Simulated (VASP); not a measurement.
# ZrS2 (P2_1/m) in VASP: a series of runs, part 2 of 2

VASP 6.6.1. The steps go on from the part before.

### 3 Single point, PBE+D3(BJ) (the part above a cut slid along it)

The input, INCAR:

```
ALGO = Normal ; EDIFF = 1E-6
ENCUT = 500 ; GGA = PE
GGA_COMPAT = False ; ISIF = 2
ISMEAR = 0 ; IVDW = 12
LASPH = True ; LCHARG = True
LELF = True ; LREAL = False
LVHAR = True ; LWAVE = False
NBANDS = 60 ; NELM = 120
PREC = Accurate ; SIGMA = 0.05
```

The input, KPOINTS:

```
k-points
0
Gamma
  7 5 2
```

The input, POSCAR:

```
ZrS2
1.0
    1.8177468622     -3.1484299206      0.0000000000
    0.0000000000      0.0000000000     -5.7220639572
   10.9064811732      6.2968598413     -3.5762899732
Zr S
4 8
Direct
    0.5000000000     -0.0781250000      0.1250000000
    0.0000000000     -0.2343750000      0.3750000000
    0.5000000000     -0.3906250000      0.6250000000
    0.0000000000     -0.5468750000      0.8750000000
    0.5000000000      0.1458230216      0.9583333333
    0.0000000000      0.6145730216      0.2083333333
    0.5000000000      0.4583230216      0.4583333333
    0.0000000000      0.3020730216      0.7083333333
    1.0000000000      0.2291769784      0.0416666667
    0.5000000000      0.0729269784      0.2916666667
    0.0000000000     -0.0833230216      0.5416666667
    0.5000000000     -0.2395730216      0.7916666667
```

Potentials or basis: VASP PAW PBE potentials, release 64 (Zr_sv, S).

On the command line:

```console
> cat potpaw_PBE.64/Zr_sv/POTCAR potpaw_PBE.64/S/POTCAR > POTCAR
> mpirun -np 1 vasp_std > vasp.out
```

OUTCAR:

```text
EDIFF = 1E-6
   ENCUT = 500
   GGA = PE
   ISIF = 2
   ISMEAR = 0
   IVDW = 12
   LASPH = True
   LREAL = False
   NELM = 120
   PREC = Accurate
 IVDW          = 12

 ion  position               nearest neighbor table
   1  0.500  0.922  0.125-   5 2.21   9 2.56   6 2.56   6 2.56   9 2.56  10 2.56   2 3.64   2 3.64

   2  0.000  0.766  0.375-  10 2.56   7 2.56   7 2.56  10 2.56   6 2.56  11 2.56   1 3.64   3 3.64
[... 1753 lines left out ...]
  external pressure =       66.75 kB  Pullay stress =        0.00 kB

 VOLUME and BASIS-vectors are now :
 -----------------------------------------------------------------------------
  energy-cutoff  :      500.00
  volume of cell :      261.98
      direct lattice vectors                 reciprocal lattice vectors
     1.817746862 -3.148429921  0.000000000     0.137532901 -0.238213973  0.000000000
     0.000000000  0.000000000 -5.722063957    -0.042979032 -0.024813956 -0.174762115
    10.906481173  6.296859841 -3.576289973     0.068766451  0.039702329  0.000000000

 POSITION                                       TOTAL-FORCE (eV/Angst)
 -----------------------------------------------------------------------------------
      2.27218     -0.78711     -5.72206         4.530238      2.615534      1.139638
      4.08993      2.36132     -5.72206         0.212109      0.122461      0.016658
      7.72542      2.36132     -5.72206        -0.212109     -0.122461     -0.016658
      9.54317      5.50975     -5.72206        -4.530238     -2.615534     -1.139638
     11.36092      4.46028     -4.26169        -6.570996     -3.793766      0.891594
      2.27218      1.31185     -4.26169        -0.597623     -0.345038      0.025060
      5.90768      1.31185     -4.26169         0.092990      0.053688      0.076861
      7.72542      4.46028     -4.26169         0.268755      0.155166      0.144066
      0.45444      0.26237     -1.46038         6.570996      3.793766     -0.891594
      4.08993      0.26237     -1.46038        -0.268755     -0.155166     -0.144066
      5.90768      3.41080     -7.18244        -0.092990     -0.053688     -0.076861
      9.54317      3.41080     -7.18244         0.597623      0.345038     -0.025060
 -----------------------------------------------------------------------------------
    total drift:                               -0.000005     -0.000003     -0.000009

  FREE ENERGIE OF THE ION-ELECTRON SYSTEM (eV)
  ---------------------------------------------------
  free  energy   TOTEN  =       -84.3675546328 eV

  energy  without entropy=      -84.3629150832  energy(sigma->0) =      -84.36523486
```

OSZICAR:

```text
N       E                     dE             d eps       ncg     rms          rms(c)
DAV:   1     0.837113136208E+03    0.83711E+03   -0.46046E+04  2880   0.145E+03
DAV:   2    -0.578897654913E+01   -0.84290E+03   -0.81476E+03  3476   0.379E+02
DAV:   3    -0.811070788562E+02   -0.75318E+02   -0.73918E+02  4120   0.974E+01
DAV:   4    -0.874491433361E+02   -0.63421E+01   -0.63267E+01  4896   0.239E+01
DAV:   5    -0.877093260994E+02   -0.26018E+00   -0.26012E+00  3992   0.430E+00    0.401E+01
DAV:   6    -0.803390736741E+02    0.73703E+01   -0.27745E+01  3424   0.178E+01    0.191E+01
DAV:   7    -0.801984727930E+02    0.14060E+00   -0.48389E+00  4220   0.793E+00    0.937E+00
DAV:   8    -0.800340848598E+02    0.16439E+00   -0.12171E+00  3752   0.461E+00    0.273E+00
DAV:   9    -0.800347330907E+02   -0.64823E-03   -0.21785E-01  3532   0.179E+00    0.114E+00
DAV:  10    -0.800329615923E+02    0.17715E-02   -0.33089E-02  3884   0.748E-01    0.542E-01
DAV:  11    -0.800337873243E+02   -0.82573E-03   -0.42229E-03  3700   0.268E-01    0.171E-01
DAV:  12    -0.800338795299E+02   -0.92206E-04   -0.40382E-04  4048   0.727E-02    0.974E-02
DAV:  13    -0.800340087999E+02   -0.12927E-03   -0.12764E-04  3220   0.503E-02    0.329E-02
DAV:  14    -0.800340463607E+02   -0.37561E-04   -0.49744E-05  3432   0.265E-02    0.979E-03
DAV:  15    -0.800340555926E+02   -0.92320E-05   -0.10704E-05  2976   0.104E-02    0.608E-03
DAV:  16    -0.800340580964E+02   -0.25038E-05   -0.26066E-06  2752   0.509E-03    0.320E-03
DAV:  17    -0.800340587088E+02   -0.61243E-06   -0.99897E-07  2336   0.305E-03
   1 F= -.84367555E+02 E0= -.84365235E+02  d E =-.463955E-02
```

It took 8.1 min on 1 thread of Oxide Virtual Turin-like, shared host; peak memory 0.42 GiB.

Results:

| Property | Result |
| --- | --- |
| Free energy | -84.3676 eV |
| Pressure | 6.7 GPa |
| Largest force | 7.640 eV/Å |
| Band gap on the k mesh | zero (bands 48 and 49 overlap by 0.03 eV) |
| Dispersion energy per atom | -0.361 eV |

Forces on the atoms (eV/Å):
```
Zr   4.530  2.616  1.140
Zr   0.212  0.122  0.017
Zr  -0.212 -0.122 -0.017
Zr  -4.530 -2.616 -1.140
S   -6.571 -3.794  0.892
S   -0.598 -0.345  0.025
S    0.093  0.054  0.077
S    0.269  0.155  0.144
S    6.571  3.794 -0.892
S   -0.269 -0.155 -0.144
S   -0.093 -0.054 -0.077
S    0.598  0.345 -0.025
```

Stress tensor (GPa, compression positive):
```
10.06  1.95  1.34
 1.95  7.81  0.77
 1.34  0.77  2.16
```

Caveat: the cell differs from its parent crystal (the part above a cut slid along it); the stress differs along the axes, from 2 to 10 GPa; forces of over 1 eV/Å act on the atoms, so gaps and moduli don't describe the material at rest.
